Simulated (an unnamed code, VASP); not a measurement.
**Ti2Si5: VASP beside the unnamed code**

```
CELL_PARAMETERS angstrom
3.52841 0.00000 0.00000
0.00000 3.56456 0.00000
0.00000 0.00000 28.51598
ATOMIC_POSITIONS crystal
Si 0.00000 0.25000 0.25911
Si 0.50000 0.75000 0.26178
Si 0.00000 0.75000 0.35011
Si 0.00000 0.25000 0.40774
Si 0.50000 0.25000 0.49979
Si 0.00000 0.75000 0.50021
Si 0.50000 0.75000 0.59226
Si 0.50000 0.25000 0.64989
Si 0.00000 0.25000 0.73822
Si 0.50000 0.75000 0.74089
Ti 0.50000 0.25000 0.33441
Ti 0.50000 0.75000 0.43047
Ti 0.00000 0.25000 0.56953
Ti 0.00000 0.75000 0.66559
```

Alike in both runs: functional r2SCAN; k mesh 10 × 10 × 1; occupations gaussian, width 0.1 eV; no spin polarisation.

The unnamed code relaxed the structure, and its values are those at the end. VASP's run is a single point on that final structure, the one shown.

```csv
,VASP,unnamed code
version,VASP 6.6.1,unnamed code
potentials or method,"VASP PAW PBE potentials, release 64 (Si, Ti_sv)","scalar-relativistic, plane waves, PAW"
plane-wave cutoff (eV),520,500
valence electrons in the cell,88,88
```

|  | VASP | unnamed code | unnamed code less VASP |
| --- | --- | --- | --- |
| gap on the k mesh at the Fermi level (eV) | none | none | - |
| rms of the force components (eV/Å) | 0.006 | 0.000 | -0.0052 |

VASP's potentials were made for PBE, not for r2SCAN. A gap of «none» marks a metal or a gap that the smearing closes. The unnamed code's warnings: xc potential rough in thin density.

Cost of the runs:

|  | VASP | unnamed code |
| --- | --- | --- |
| wall time | not given | 8.6 min |
| run on | 4 cores (one MPI rank each) | 2 threads |
| processor | Intel Xeon Platinum 8259CL (Skylake/Cascade Lake) | Intel Xeon Platinum 8488C (Sapphire Rapids) |
| launch command | `mpirun -np 4 vasp_std > vasp.out` | `dft run input.yaml --threads 2 --pin off --max-ram 5120MiB --backend cpu --events-out ev --progress --plain --runs-dir out` |

Each time is that of a single run on a host shared with other jobs, which can slow it. The unnamed code's time covers its whole relaxation, of 6 steps. The unnamed code was a development build. These times show the scale of the cost.
